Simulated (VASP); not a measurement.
Here is a VASP 6.6.1 calculation.

File INCAR:

```
PREC = Accurate
ENCUT = 600
EDIFF = 1E-6
ISMEAR = 0
SIGMA = 0.1
LREAL = False
LASPH = True
NELM = 200
ALGO = Normal
ISIF = 2
LWAVE = False
LCHARG = False
ISPIN = 2
MAGMOM = 0 0 0 0 1
LORBIT = 11
GGA = PE
NBANDS = 40
GGA_COMPAT = False
```

File KPOINTS:

```
Automatic mesh
0
Gamma
  6 6 6
```

File POSCAR:

```
InGa3N
1.0
    3.7394411618      0.0000000000      0.0000000000
    0.0000000000      3.7394411618      0.0000000000
    0.0000000000      0.0000000000      3.7394411618
In Ga N
1 3 1
Direct
    0.0000000000      0.0000000000      0.0000000000
    0.5000000000      0.5000000000      0.0000000000
    0.0000000000      0.5000000000      0.5000000000
    0.5000000000      0.0000000000      0.5000000000
    0.5000000000      0.5000000000      0.5000000000
```

Potentials or basis: VASP PAW PBE potentials, release 64 (In_d, Ga_d, N).

Launch:

```console
$ cat potpaw_PBE.64/In_d/POTCAR potpaw_PBE.64/Ga_d/POTCAR potpaw_PBE.64/N/POTCAR > POTCAR
$ mpirun -np 1 vasp_std > vasp.out
```

**Question.** Estimate the pressure.

**Answer.** 118.1 GPa.

**Question.** What does it give for the net moment?

**Answer.** 0.00 μB per cell.

Caveat: the cell stands under pressure.

Timing: the PBE single point behind this (5 atoms in its input) took 89 s of wall time on one MPI rank of Intel Xeon 8481C. The host was shared with other jobs.
